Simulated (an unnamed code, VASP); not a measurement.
Given: the input of a run of the unnamed code on Ge.

input.yaml

```yaml
crystal:
  lattice:
    - [0.0, 2.8099234548, 2.8099234548]
    - [2.8099234548, 0.0, 2.8099234548]
    - [2.8099234548, 2.8099234548, 0.0]
  atoms:
    - { symbol: Ge, position: [0.75, 0.75, 0.75] }
    - { symbol: Ge, position: [0.5, 0.5, 0.5] }
hamiltonian:
  xc: hse06
  pseudopotentials: { kind: paw }
kpoints:
  mp_grid: { grid: [4, 4, 4] }
scf:
  occupations: { method: fermi_dirac, width: 0.05 }
output:
  forces: true
  stress: true
  eigenvalues: true
```

Potentials or basis: unnamed-code PAW.

Run with:

```bash
$ dft run input.yaml --threads 2 --pin off --max-ram 5632MiB --backend cpu --events-out ev --progress --plain --runs-dir out
```

**Question.** Translate it to VASP 6.6.1. Potentials there: VASP PAW PBE potentials, release 64 (Ge_d).

**Answer.** As run (the cutoff follows the program's own potentials):

The input POSCAR:

```
Ge
1.0
    0.0000000000      2.8099234548      2.8099234548
    2.8099234548      0.0000000000      2.8099234548
    2.8099234548      2.8099234548      0.0000000000
Ge
2
Direct
    0.7500000000      0.7500000000      0.7500000000
    0.5000000000      0.5000000000      0.5000000000
```

File INCAR.step1:

```
ALGO = Normal
EDIFF = 1E-5
ENCUT = 520
GGA = PE
ISIF = 2
ISMEAR = -1
LASPH = T
LREAL = F
LWAVE = T
NBANDS = 21
NELM = 60
PREC = Accurate
SIGMA = 0.05
```

File INCAR.step2:

```
ALGO = Normal
EDIFF = 1E-7
ENCUT = 520
GGA = PE
HFSCREEN = 0.2079
ISIF = 2
ISMEAR = -1
ISTART = 1
LASPH = T
LCHARG = T
LELF = T
LHFCALC = T
LREAL = F
LVHAR = T
LWAVE = F
NBANDS = 21
NELM = 60
PREC = Accurate
PRECFOCK = Normal
SIGMA = 0.05
```

The input KPOINTS:

```
k-points
0
Gamma
  4 4 4
```

Potentials or basis: VASP PAW PBE potentials, release 64 (Ge_d).

Command:

```bash
$ cat potpaw_PBE.64/Ge_d/POTCAR > POTCAR
$ cp INCAR.step1 INCAR
$ mpirun -np 1 vasp_std > vasp.out
$ cp INCAR.step2 INCAR
$ mpirun -np 1 vasp_std > vasp.out
```

Both were run:

|  | VASP | unnamed code | unnamed code less VASP |
| --- | --- | --- | --- |
| gap on the k mesh at the Fermi level (eV) | 0.96 | 0.95 | -0.009 |
| least direct gap on the mesh (eV) | 1.18 | 1.16 | -0.018 |
| pressure (GPa) | 2.8 | 2.9 | +0.10 |

The functional is the same, so the differences come from potentials, cutoffs and numerics.

The k mesh is coarse, so the values compare programs but aren't converged.

Cost of the runs:

- unnamed code: 11 s of wall time on 2 threads of an Intel Xeon Platinum 8375C (Ice Lake), started by `dft run input.yaml --threads 2 --pin off --max-ram 5632MiB --backend cpu --events-out ev --progress --plain --runs-dir out`.

Each run was timed once on a shared host, so it is rough. A time includes anything else that the run computed. The unnamed code was a development build. These times show the scale of the cost.
